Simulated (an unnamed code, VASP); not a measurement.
**One calculation of Te2Mo, two programs**

INCAR

```
SYSTEM = Te2Mo
PREC = Accurate ; ENCUT = 520
EDIFF = 1E-6 ; ISMEAR = 0
SIGMA = 0.05 ; LREAL = .False.
LASPH = .True. ; NELM = 60
ALGO = Normal ; ISIF = 2
LWAVE = .False. ; LCHARG = .False.
LDIPOL = .True. ; IDIPOL = 3
DIPOL = 0.5 0.5 0.398 ; GGA = PE
IVDW = 12 ; NBANDS = 35
```

Contents of KPOINTS:

```
Automatic mesh
0
Gamma
  9 9 1
  0 0 0
```

Contents of POSCAR:

```
Te2Mo
1.0
    3.5038817216      0.0000000000      0.0000000000
   -1.7519408608      3.0344505828      0.0000000000
    0.0000000000      0.0000000000     24.7677194079
Te Mo
4 2
Direct
    0.3333333333      0.6666666667      0.1816881048
    0.3333333333      0.6666666667      0.3284056788
    0.8333333333      1.0000000000      0.4668923898
    0.8333333333      1.0000000000      0.6136099637
    0.6666666667      0.3333333333      0.2550468918
    0.5000000000      1.3333333333      0.5402511768
```

Input for the unnamed code:

```yaml
crystal:
  lattice:
    - [3.5038817216, 0.0, 0.0]
    - [-1.7519408608, 3.0344505828, 0.0]
    - [0.0, 0.0, 24.7677194079]
  atoms:
    - { symbol: Te, position: [0.3333333333, 0.6666666667, 0.1816881048] }
    - { symbol: Mo, position: [0.6666666667, 0.3333333333, 0.2550468918] }
    - { symbol: Te, position: [0.3333333333, 0.6666666667, 0.3284056788] }
    - { symbol: Te, position: [0.8333333333, 1.0, 0.4668923898] }
    - { symbol: Mo, position: [0.5, 1.3333333333, 0.5402511768] }
    - { symbol: Te, position: [0.8333333333, 1.0, 0.6136099637] }
basis:
  ecutwfc: 420
kpoints:
  mp_grid: { grid: [9, 9, 1] }
hamiltonian:
  xc: pbe
  pseudopotentials: { kind: paw, paw: { folder: soft_1 } }
  dispersion: d3bj
scf:
  occupations: { method: gaussian, width: 0.05 }
output:
  forces: true
  eigenvalues: true
efield:
  axis: 3
  dipole_correction: true
  ramp_width: 0.04
```

Alike in both runs: task single point; functional PBE; dispersion D3(BJ); k mesh 9 × 9 × 1; occupations gaussian, width 0.05 eV; no spin polarisation.

|  | VASP | unnamed code |
| --- | --- | --- |
| version | VASP 6.6.1 | unnamed code |
| potentials or method | VASP PAW PBE potentials, release 64 (Te, Mo_sv) | scalar-relativistic, plane waves, PAW |
| plane-wave cutoff (eV) | 520 | 420 |
| valence electrons in the cell | 52 | 92 |

```csv
,VASP,unnamed code,unnamed code less VASP
gap on the k mesh at the Fermi level (eV),1.09,1.09,-0.004
least direct gap on the mesh (eV),1.15,1.15,0.000
rms of the force components (eV/Å),0.025,0.028,+0.0032
```

VASP's potentials hold 52 valence electrons a cell and the unnamed code's 92, so a difference there can come from the potentials and not from the codes.

Spin-orbit coupling is off throughout.

Time and hardware:

|  | unnamed code | VASP |
| --- | --- | --- |
| wall time | 24 s | not given |
| run on | 1 thread | 1 core |
| processor | AMD EPYC 9R45 (Zen 5) | Intel Xeon 6975P-C (Granite Rapids) |
| launch command | `dft run input.yaml --threads 1 --pin off --max-ram 3072MiB --backend cpu --events-out ev --progress --plain --runs-dir out` | `mpirun -np 1 vasp_std > vasp.out` |

Each time is that of a single run on a host shared with other jobs, which can slow it. A run may also have computed things that aren't shown. The unnamed code was a development build.
